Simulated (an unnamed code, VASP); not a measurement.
# One calculation of CsBe3Ag, two programs

```
CELL_PARAMETERS angstrom
4.69579 0.00000 0.00000
0.00000 4.69579 0.00000
0.00000 0.00000 4.69579
ATOMIC_POSITIONS crystal
Cs 0.00000 0.00000 0.00000
Be 0.00000 0.50000 0.50000
Be 0.50000 0.00000 0.50000
Be 0.50000 0.50000 0.00000
Ag 0.50000 0.50000 0.50000
```

Change from the starting cell: species swapped into the TlCuCl3 type (Pm-3m, No. 221).

Alike in both runs: functional PBE; k mesh 4 × 4 × 4; occupations gaussian, width 0.1 eV; no spin polarisation.

The unnamed code relaxed the structure, and its values are those at the end. VASP's run is a single point on that final structure, the one shown.

|  | VASP | unnamed code |
| --- | --- | --- |
| version | VASP 6.6.1 | unnamed code |
| potentials or method | VASP PAW PBE potentials, release 64 (Cs_sv, Be, Ag) | scalar-relativistic, plane waves, PAW |
| plane-wave cutoff (eV) | 520 | 420 |
| valence electrons in the cell | 26 | 34 |

The unnamed code gave:

| Item | Value |
| --- | --- |
| gap on the k mesh at the Fermi level (eV) | 0.46 |
| least direct gap on the mesh (eV) | 0.63 |
| pressure (GPa) | 0.4 |

Task: What did VASP give for the same quantities?

Result: gap on the k mesh at the Fermi level (eV): 0.44; least direct gap on the mesh (eV): 0.59; pressure (GPa): 0.4.

The functional is the same, so the differences come from potentials, cutoffs and numerics. VASP's potentials hold 26 valence electrons a cell and the unnamed code's 34, so a difference there can come from the potentials and not from the codes.

Spin-orbit coupling is off throughout.

How long it took:

- unnamed code: 4.9 s of wall time on 1 thread of an Intel Xeon 6975P-C (Granite Rapids), started by `dft run input.yaml --threads 1 --pin off --max-ram 2560MiB --backend cpu --events-out ev --progress --plain --runs-dir out`.

Each run was timed once on a host shared with other jobs, which can slow it. The unnamed code's time covers its whole relaxation, of 5 steps. The unnamed code was a development build. These times show the scale of the cost.
